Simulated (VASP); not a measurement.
Set up this calculation in VASP 6.6.1, as the native input.

```
Task                   : single point
Functional             : PBEsol
Potentials or basis    : VASP PAW PBE potentials, release 64 (La)
Cutoff                 : 500 eV
k mesh                 : 11 × 11 × 11
Occupations            : fermi-dirac, width 0.05 eV
Spin                   : no spin polarisation
Dipole correction      : no
Further INCAR settings : ALGO = Normal; EDIFF = 1e-06; NBANDS = 12
```

The structure of La lies in POSCAR:

```
La
1.0
    3.3611971153      0.0000000000      0.0000000000
    0.0000000000      3.3611971153      0.0000000000
    0.0000000000      0.0000000000      3.3611971153
La
1
Direct
    0.0000000000      0.0000000000      0.0000000000
```

This isn't the form of La at room conditions, which is double hcp.

The input as run:

INCAR

```
PREC     = Accurate       # precision mode
ENCUT    = 500            # plane-wave cutoff, eV
EDIFF    = 1E-6           # SCF threshold, eV
ISMEAR   = -1             # smearing method
SIGMA    = 0.05           # smearing width, eV
LREAL    = F              # projectors in reciprocal space
LASPH    = T              # aspherical terms in the spheres
NELM     = 200            # most SCF steps
ALGO     = Normal         # electronic algorithm
ISIF     = 2              # what is computed and relaxed
LWAVE    = F              # write WAVECAR
LCHARG   = F              # write CHGCAR
GGA      = PS             # functional
NBANDS   = 12             # bands
GGA_COMPAT= F            
LMAXMIX  = 6              # l up to which the mixer works
```

KPOINTS

```
Automatic mesh
0
Gamma
  11 11 11
```

Potentials or basis: VASP PAW PBE potentials, release 64 (La).

Run with:

```console
$ cat potpaw_PBE.64/La/POTCAR > POTCAR
$ mpirun -np 1 vasp_std > vasp.out
```

It gave:

```
Pressure               : -2.8 GPa
Band gap on the k mesh : zero (an odd number of electrons rules out a gap without spin polarisation)
```

Caveat: the PAW data sets were made with another functional, which shifts forces and pressure a little; spin-orbit coupling is left out, which moves the levels of the heavy elements.

It took 25 s on 1 thread of Intel(R) Xeon(R) Processor (Emerald Rapids), with other jobs on the host, peak memory 0.18 GiB.
